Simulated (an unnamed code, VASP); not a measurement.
## CdS: VASP beside the unnamed code

```
Cd S
1.0
     4.37283    0.00000    0.00000
    -2.18642    3.78698    0.00000
     0.00000    0.00000    6.42344
Cd S
2 2
Direct
  0.33333 0.66667 0.98708
  0.66667 0.33333 0.48708
  0.33333 0.66667 0.38792
  0.66667 0.33333 0.88792
```

Change from the starting cell: epitaxial_xy strain +5.0%.

Alike in both runs: task single point; functional r2SCAN; k mesh 12 × 12 × 4; no spin polarisation.

|  | VASP | unnamed code |
| --- | --- | --- |
| version | VASP 6.6.1 | unnamed code |
| potentials or method | VASP PAW PBE potentials, release 64 (Cd, S) | plane waves, PAW |
| plane-wave cutoff (eV) | 520 | 500 |
| occupations | gaussian, width 0.01 eV | fixed |
| valence electrons in the cell | 36 | 52 |

VASP gave:

```
gap on the k mesh at the Fermi level (eV)                     : 1.43
pressure (GPa)                                                : -2.5
traceless stress, the component that is largest in VASP (GPa) : 2.80
rms of the force components (eV/Å)                            : 0.004
```

Problem. Estimate the unnamed code's values.

Solution. gap on the k mesh at the Fermi level (eV): 1.44; pressure (GPa): -2.8; traceless stress, the component that is largest in VASP (GPa): 2.76; rms of the force components (eV/Å): 0.000.

VASP's potentials were made for PBE, not for r2SCAN. Atom by atom the forces differ by 0.004 eV/Å (rms over components). VASP's potentials hold 36 valence electrons a cell and the unnamed code's 52, so a difference there can come from the potentials and not from the codes.

How long it took:

- unnamed code: 18 s of wall time on 2 threads of an Arm Neoverse V2, started by `dft run input.yaml --threads 2 --pin off --max-ram 2211MiB --backend cpu --events-out ev --progress --plain --runs-dir out`.

Each run was timed once on a host shared with other jobs, which can slow it. A run may also have computed things that aren't shown. The unnamed code was a development build.
